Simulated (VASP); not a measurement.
Write the native input for VASP 6.6.1 that does the following.

```yaml
Task: single point
Functional: PBE
Potentials_or_basis: VASP PAW PBE potentials, release 64 (Pd, O, Se)
Cutoff: 520 eV
k_mesh: 12 × 12 × 1
Occupations: fermi-dirac, width 0.02 eV
Spin: no spin polarisation
Dipole_correction: yes
Further_INCAR_settings: ALGO = Normal; EDIFF = 1e-06; NBANDS = 18
```

The structure of PdSeO lies in POSCAR:

```
PdSeO
1.0
    3.2777280896      0.0000000000      0.0000000000
   -1.6388640448      2.8385957923      0.0000000000
    0.0000000000      0.0000000000     29.3526821848
Pd O Se
1 1 1
Direct
    0.0000000000      0.0000000000      0.3119803488
    0.3333333333      0.6666666667      0.3456208903
    0.6666666667      0.3333333333      0.2622465565
```

This cell differs from its parent crystal: strain -3.0%.

One way to write it, as run:

INCAR

```
SYSTEM = PdSeO
ALGO = Normal
DIPOL = 0.5 0.5 0.307
EDIFF = 1E-6
ENCUT = 520
GGA = PE
IDIPOL = 3
ISIF = 2
ISMEAR = -1
LASPH = .True.
LCHARG = .False.
LDIPOL = .True.
LREAL = .False.
LWAVE = .False.
NBANDS = 18
NELM = 60
PREC = Accurate
SIGMA = 0.02
```

KPOINTS

```
k-points
0
Gamma
  12 12 1
  0 0 0
```

Potentials or basis: VASP PAW PBE potentials, release 64 (Pd, O, Se).

The run is started by

```sh
$ cat potpaw_PBE.64/Pd/POTCAR potpaw_PBE.64/O/POTCAR potpaw_PBE.64/Se/POTCAR > POTCAR
$ mpirun -np 1 vasp_std > vasp.out
```

Results of the run:

- Largest force: 0.385 eV/Å
- Band gap on the k mesh: 0.30 eV (least direct gap 0.98 eV)

Caveat: the cell differs from its parent crystal (strain -3.0%); semilocal functionals underestimate gaps, and a narrow one can read as zero.

Wall time 62 s on 1 thread of Intel(R) Xeon(R) 6975P-C (Granite Rapids), on a shared host, peak memory 0.4 GiB.
